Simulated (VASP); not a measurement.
A run of VASP 6.6.1:

The input INCAR:

```
SYSTEM = SnO
ALGO = Normal ; EDIFF = 1E-6
ENCUT = 520 ; GGA = PE
ISIF = 2 ; ISMEAR = 0
IVDW = 12 ; LASPH = .TRUE.
LCHARG = .TRUE. ; LELF = .TRUE.
LREAL = .FALSE. ; LVHAR = .TRUE.
LWAVE = .FALSE. ; NBANDS = 28
NELM = 60 ; PREC = Accurate
SIGMA = 0.05
```

Contents of KPOINTS:

```
k-points
0
G
  10 6 8
  0 0 0
```

POSCAR

```
SnO
1.0
    3.7238177557      0.0000000000      0.0000000000
    0.0000000000      5.6380132222      0.0000000000
    0.0000000000      0.0000000000      3.8550252641
Sn O
2 2
Direct
    0.0000000000      0.2345104856      0.5269946555
    0.5000000000      0.7654895144      0.0269946555
    0.0000000000      0.8836051479      0.7230063445
    0.5000000000      0.1163948521      0.2230063445
```

Potentials or basis: VASP PAW PBE potentials, release 64 (Sn_d, O).

Command:

```bash
$ cat potpaw_PBE.64/Sn_d/POTCAR potpaw_PBE.64/O/POTCAR > POTCAR
$ mpirun -np 1 vasp_std > vasp.out
```

Hardware: 1 thread of Intel(R) Xeon(R) Platinum 8559C (Emerald Rapids), with other jobs on the host.

Q: Estimate the wall time of this run.

A: Run time: 2.1 min on 1 thread of Intel(R) Xeon(R) Platinum 8559C (Emerald Rapids), on a shared host, peak memory 0.34 GiB. Counts: scf iterations 15, k points 120.
